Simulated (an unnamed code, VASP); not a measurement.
## Two plane-wave programs on Bi3Te2

```
CELL_PARAMETERS angstrom
4.85895 0.00000 0.00000
-2.42948 4.20797 0.00000
0.00000 0.00000 7.55974
ATOMIC_POSITIONS crystal
Bi 0.00000 0.00000 0.00000
Bi 0.33333 0.66667 0.64500
Bi 0.66667 0.33333 0.35500
Te 0.33333 0.66667 0.24500
Te 0.66667 0.33333 0.75500
```

Alike in both runs: task relaxation of cell and atoms; functional PBE; k mesh 6 × 6 × 2; occupations gaussian, width 0.1 eV; no spin polarisation.

|  | VASP | unnamed code |
| --- | --- | --- |
| version | VASP 6.6.1 | unnamed code |
| potentials or method | VASP PAW PBE potentials, release 64 (Bi_d, Te) | scalar-relativistic, plane waves, PAW |
| plane-wave cutoff (eV) | 600 | 420 |
| valence electrons in the cell | 57 | 77 |

The unnamed code gave:

```
gap on the k mesh at the Fermi level, each at its own relaxed structure (eV)  : none
relaxed volume (Å³/atom)                                                      : 36.44
relaxed length of the cell vector where the two differ most in proportion (Å) : 5.546
```

Question: Which values does VASP return?

Answer: gap on the k mesh at the Fermi level, each at its own relaxed structure (eV): none; relaxed volume (Å³/atom): 36.63; relaxed length of the cell vector where the two differ most in proportion (Å): 5.566.

A gap of «none» marks a metal or a gap that the smearing closes. VASP's potentials hold 57 valence electrons a cell and the unnamed code's 77, so a difference there can come from the potentials and not from the codes.

The k mesh is coarse, so the values compare programs but aren't converged. Neither program's run includes spin-orbit coupling. Noted on VASP's run: the volume moved by over 15 %.

Run times:

|  | VASP | unnamed code |
| --- | --- | --- |
| wall time | not given | 48 s |
| run on | 1 core | 1 thread |
| processor | Intel Xeon 6975P-C (Granite Rapids) | Intel Xeon 6975P-C (Granite Rapids) |
| launch command | `mpirun -np 1 vasp_std > vasp.out` | `dft run input.yaml --threads 1 --pin off --max-ram 2560MiB --backend cpu --events-out ev --progress --plain --runs-dir out` |

Each run was timed once on a shared host, so it is rough. The unnamed code's time covers its whole relaxation, of 15 steps. The unnamed code was a development build. These times show the scale of the cost.
